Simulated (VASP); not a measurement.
Set up this calculation in VASP 6.6.1, as the native input.

| Item | Value |
| --- | --- |
| Task | single point |
| Functional | PBE |
| Potentials or basis | VASP PAW PBE potentials, release 64 (B, P) |
| Cutoff | 420 eV |
| k mesh | 12 × 12 × 1 |
| Occupations | gaussian, width 0.04 eV |
| Spin | no spin polarisation |
| Dipole correction | yes |
| Further INCAR settings | ALGO = Normal; EDIFF = 1e-06; NBANDS = 11; NELMDL = -8 |

The structure of BP (r.bp) lies in POSCAR:

```
BP
1.0
    3.2605965391      0.0000000000      0.0000000000
   -1.6302982695      2.8237594343      0.0000000000
    0.0000000000      0.0000000000     21.3200000000
B P
1 1
Direct
    0.3333333333      0.6666666667      0.6473487784
    0.0000000000      0.0000000000      0.6464627859
```

The input as run:

INCAR

```
SYSTEM = BP
PREC     = Accurate       ! precision mode
ENCUT    = 420            ! plane-wave cutoff, eV
EDIFF    = 1E-6           ! SCF threshold, eV
ISMEAR   = 0              ! smearing method
SIGMA    = 0.04           ! smearing width, eV
LREAL    = .False.        ! projectors in reciprocal space
LASPH    = .True.         ! aspherical terms in the spheres
NELM     = 120            ! most SCF steps
ALGO     = Normal         ! electronic algorithm
ISIF     = 2              ! what is computed and relaxed
LWAVE    = .False.        ! write WAVECAR
LCHARG   = .False.        ! write CHGCAR
LDIPOL   = .True.       
IDIPOL   = 3            
DIPOL    = 0.5 0.5 0.647
GGA      = PE             ! functional
NBANDS   = 11             ! bands
GGA_COMPAT= .False.      
NELMDL   = -8
```

KPOINTS

```
Automatic mesh
0
Gamma
  12 12 1
  0 0 0
```

Potentials or basis: VASP PAW PBE potentials, release 64 (B, P).

Command:

```console
$ cat potpaw_PBE.64/B/POTCAR potpaw_PBE.64/P/POTCAR > POTCAR
$ mpirun -np 1 vasp_std > vasp.out
```

Results of the run:

- Largest force: 0.053 eV/Å
- Band gap on the k mesh: 0.95 eV, direct

Run time: 74 s on 1 thread of Intel Xeon 8259CL, with other jobs on the host, peak memory 0.27 GiB.
